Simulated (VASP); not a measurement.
Here is a VASP 6.6.1 calculation.

INCAR

```
SYSTEM = P
  ALGO = Normal
  EDIFF = 1E-6
  ENCUT = 500
  GGA = PE
  GGA_COMPAT = .FALSE.
  ISIF = 2
  ISMEAR = -1
  LASPH = .TRUE.
  LCHARG = .TRUE.
  LELF = .TRUE.
  LREAL = .FALSE.
  LVHAR = .TRUE.
  LWAVE = .FALSE.
  NBANDS = 8
  NELM = 120
  PREC = Accurate
  SIGMA = 0.03
```

KPOINTS

```
k-points
0
G
  8 8 8
  0 0 0
```

POSCAR

```
P
1.0
    2.4463354221      0.0000000000      0.0000000000
    0.0000000000      2.4463354221      0.0000000000
    0.0000000000      0.0000000000      2.4463354221
P
1
Direct
    0.0000000000      0.0000000000      0.0000000000
```

Potentials or basis: VASP PAW PBE potentials, release 64 (P).

The run is started by

```console
$ cat potpaw_PBE.64/P/POTCAR > POTCAR
$ mpirun -np 1 vasp_std > vasp.out
```

Q: What does it give for the pressure?

A: -0.6 GPa.

The PBE single point behind this took 4.4 s of wall time on one MPI rank of Intel Xeon 8259CL. The host was shared, so the time is rough.
